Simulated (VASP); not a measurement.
Here is a VASP 6.6.1 calculation.

INCAR

```
SYSTEM = OsF2
ALGO     = Normal         ! electronic algorithm
DIPOL    = 0.5 0.5 0.313
EDIFF    = 1E-6           ! SCF threshold, eV
ENCUT    = 520            ! plane-wave cutoff, eV
GGA      = PE             ! functional
IDIPOL   = 3            
ISIF     = 2              ! what is computed and relaxed
ISMEAR   = -1             ! smearing method
LASPH    = .TRUE.         ! aspherical terms in the spheres
LCHARG   = .TRUE.         ! write CHGCAR
LDIPOL   = .TRUE.       
LELF     = .TRUE.         ! ELF
LREAL    = .FALSE.        ! projectors in reciprocal space
LVACPOTAV= .TRUE.       
LVHAR    = .TRUE.       
LWAVE    = .FALSE.        ! write WAVECAR
NBANDS   = 18             ! bands
NELM     = 60             ! most SCF steps
PREC     = Accurate       ! precision mode
SIGMA    = 0.02           ! smearing width, eV
```

The input KPOINTS:

```
k-points
0
G
  12 12 1
  0 0 0
```

Contents of POSCAR:

```
OsF2
1.0
    2.6495034026      0.0000000000      0.0000000000
   -1.3247517013      2.2945372541      0.0000000000
    0.0000000000      0.0000000000     28.7086292824
Os F
1 2
Direct
    0.3333333333      0.6666666667      0.3134945912
    0.6666666667      0.3333333333      0.3740318252
    0.6666666667      0.3333333333      0.2529573572
```

Potentials or basis: VASP PAW PBE potentials, release 64 (Os, F).

Command:

```console
$ cat potpaw_PBE.64/Os/POTCAR potpaw_PBE.64/F/POTCAR > POTCAR
$ mpirun -np 1 vasp_std > vasp.out
```

(1) Estimate the band gap on the k mesh.

(2) What does it give for the largest force?

Answers

(1) zero (bands 11 and 12 overlap by 0.82 eV).

(2) 0.043 eV/Å.

Caveat: spin-orbit coupling is left out, which moves the levels of the heavy elements.

Timing: a run of the PBE single point behind this (3 atoms in its input) took 40 s of wall time on one MPI rank of Intel Xeon 6975P-C (Granite Rapids). The host was shared, so the time is rough.
